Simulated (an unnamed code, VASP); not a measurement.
**Two plane-wave programs on SiF**

```
CELL_PARAMETERS angstrom
1.33860 0.77284 3.89831
-1.33860 0.77284 3.89831
0.00000 -1.54568 3.89831
ATOMIC_POSITIONS crystal
Si 0.50000 0.50000 0.50000
F 0.00000 0.00000 0.00000
```

Alike in both runs: functional HSE06; k mesh 6 × 6 × 6; occupations fermi-dirac, width 0.05 eV; no spin polarisation.

|  | VASP | unnamed code |
| --- | --- | --- |
| version | VASP 6.6.1 | unnamed code |
| potentials or method | VASP PAW PBE potentials, release 64 (Si, F) | unnamed-code PAW |
| plane-wave cutoff (eV) | 520 | 420 |
| valence electrons in the cell | 11 | 11 |
| task | single point | band structure |

|  | VASP | unnamed code | unnamed code less VASP |
| --- | --- | --- | --- |
| gap on the k mesh at the Fermi level (eV) | none | none | - |
| pressure (GPa) | -3.1 | -3.0 | +0.18 |

A gap of «none» marks a metal or a gap that the smearing closes. The functional is the same, so the differences come from potentials, cutoffs and numerics.

The k mesh is coarse, so the values compare programs but aren't converged.

Time and hardware:

|  | VASP | unnamed code |
| --- | --- | --- |
| wall time | not given | 31 s |
| run on | 1 core | 2 threads |
| processor | Intel Xeon 6975P-C (Granite Rapids) | AMD EPYC 7R13 (Zen 3) |
| GPUs | none | 1 NVIDIA H100 GPU |
| launch command | `mpirun -np 1 vasp_std > vasp.out` | not recorded |

Each time is that of a single run on a host shared with other jobs, which can slow it. A time includes anything else that the run computed. The unnamed code was a development build. These times show the scale of the cost.
